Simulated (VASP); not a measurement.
Write the native input for VASP 6.6.1 that does the following.

- Task: single point
- Functional: r2SCAN
- Potentials or basis: VASP PAW PBE potentials, release 64 (Ga_d, Sb)
- Cutoff: 550 eV
- k mesh: 10 × 10 × 10
- Occupations: gaussian, width 0.02 eV
- Spin: no spin polarisation
- Dipole correction: no
- Further INCAR settings: ALGO = Normal; EDIFF = 1e-06; NBANDS = 16

The system is GaSb.

```
Ga Sb
1.0
     0.00000    3.06615    3.06615
     3.06615    0.00000    3.06615
     3.06615    3.06615    0.00000
Ga Sb
1 1
Direct
  0.00000 0.00000 0.00000
  0.75000 0.75000 0.75000
```

These files were run (other wordings do the same):

POSCAR

```
GaSb
1.0
    0.0000000000      3.0661464250      3.0661464250
    3.0661464250      0.0000000000      3.0661464250
    3.0661464250      3.0661464250      0.0000000000
Ga Sb
1 1
Direct
    0.0000000000      0.0000000000      0.0000000000
    0.7500000000      0.7500000000      0.7500000000
```

INCAR.step1

```
SYSTEM = GaSb
  PREC = Accurate
  ENCUT = 550
  ISMEAR = 0
  SIGMA = 0.02
  LREAL = .False.
  LASPH = .True.
  NELM = 120
  NBANDS = 16
  GGA = PE
  ALGO = Normal
  EDIFF = 1E-5
  LWAVE = .True.
  LCHARG = .False.
  GGA_COMPAT = .False.
```

INCAR.step2

```
SYSTEM = GaSb
  PREC = Accurate
  ENCUT = 550
  EDIFF = 1E-6
  ISMEAR = 0
  SIGMA = 0.02
  LREAL = .False.
  LASPH = .True.
  NELM = 120
  ALGO = Normal
  ISIF = 2
  LWAVE = .False.
  LCHARG = .True.
  METAGGA = R2SCAN
  LMIXTAU = .True.
  LELF = .True.
  LVHAR = .True.
  NBANDS = 16
  ISTART = 1
  GGA_COMPAT = .False.
```

KPOINTS

```
Automatic mesh
0
Gamma
  10 10 10
  0 0 0
```

Potentials or basis: VASP PAW PBE potentials, release 64 (Ga_d, Sb).

The run is started by

```console
$ cat potpaw_PBE.64/Ga_d/POTCAR potpaw_PBE.64/Sb/POTCAR > POTCAR
$ cp INCAR.step1 INCAR
$ mpirun -np 1 vasp_std > vasp.out
$ cp INCAR.step2 INCAR
$ mpirun -np 1 vasp_std > vasp.out
```

Results of the run:

```json
{
  "Pressure": "0.1 GPa",
  "Band gap on the k mesh": "0.40 eV"
}
```

Caveat: semilocal functionals underestimate gaps, and a narrow one can read as zero; the PAW data sets were made with another functional, which shifts forces and pressure a little; spin-orbit coupling is left out, which moves the levels of the heavy elements.

Wall time 2.1 min on 1 thread of Intel(R) Xeon(R) Platinum 8375C CPU @ 2.90GHz (Ice Lake), with other jobs on the host, peak memory 0.24 GiB.
